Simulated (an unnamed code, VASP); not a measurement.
## PtS2 in VASP and in the unnamed code

Contents of INCAR:

```
SYSTEM = PtS2
PREC = Accurate
ENCUT = 600
EDIFF = 1E-6
ISMEAR = 0
SIGMA = 0.01
LREAL = .FALSE.
LASPH = .TRUE.
NELM = 100
ALGO = Normal
ISIF = 3
LWAVE = .FALSE.
LCHARG = .FALSE.
GGA = PE
IVDW = 12
IBRION = 2
NSW = 80
EDIFFG = -0.001
```

Contents of KPOINTS:

```
Automatic mesh
0
G
  10 10 10
  0 0 0
```

File POSCAR:

```
PtS2
1.0
    1.7717696714      1.0229316967      5.3362047162
   -1.7717696714      1.0229316967      5.3362047162
    0.0000000000     -2.0458633934      5.3362047162
Pt S
1 2
Direct
    0.0000000000      0.0000000000      0.0000000000
    0.7438478407      0.7438478407      0.7438478407
    0.2561521593      0.2561521593      0.2561521593
```

Input for the unnamed code:

```yaml
crystal:
  lattice:
    - [1.7717696714, 1.0229316967, 5.3362047162]
    - [-1.7717696714, 1.0229316967, 5.3362047162]
    - [0.0, -2.0458633934, 5.3362047162]
  atoms:
    - { symbol: Pt, position: [0.0, 0.0, 0.0] }
    - { symbol: S, position: [0.7438478407, 0.7438478407, 0.7438478407] }
    - { symbol: S, position: [0.2561521593, 0.2561521593, 0.2561521593] }
basis:
  ecutwfc: 420
kpoints:
  mp_grid: { grid: [10, 10, 10] }
hamiltonian:
  xc: pbe
  dispersion: d3bj
scf:
  occupations: { method: fixed }
output:
  forces: true
  stress: true
  eigenvalues: true
relax:
  adjacent_minimum: "off"
  f_tol: 0.001
  max_steps: 60
  cell: { stress_tol: 0.01 }
```

Alike in both runs: task relaxation of cell and atoms; functional PBE; dispersion D3(BJ); k mesh 10 × 10 × 10; no spin polarisation.

```csv
,VASP,unnamed code
version,VASP 6.6.1,unnamed code
potentials or method,"VASP PAW PBE potentials, release 64 (Pt, S)","scalar-relativistic, plane waves, PAW"
plane-wave cutoff (eV),600,420
occupations,"gaussian, width 0.01 eV",fixed
valence electrons in the cell,22,30
```

|  | VASP | unnamed code | unnamed code less VASP |
| --- | --- | --- | --- |
| gap on the k mesh at the Fermi level, each at its own relaxed structure (eV) | 0.95 | 0.94 | -0.006 |
| relaxed volume (Å³/atom) | 19.30 | 19.34 | +0.045 |
| relaxed length of the cell vector where the two differ most in proportion (Å) | 5.712 | 5.715 | +0.0026 |

VASP's potentials hold 22 valence electrons a cell and the unnamed code's 30, so a difference there can come from the potentials and not from the codes.

Neither program's run includes spin-orbit coupling.

Cost of the runs:

- unnamed code: 12 s of wall time on 1 thread of an Intel Xeon Platinum 8559C (Emerald Rapids), started by `dft run input.yaml --threads 1 --pin off --max-ram 2048MiB --backend cpu --events-out ev --progress --plain --runs-dir out`.

Each run was timed once on a host shared with other jobs, which can slow it. The unnamed code's time covers its whole relaxation, of 3 steps. The unnamed code was a development build. These times show the scale of the cost.
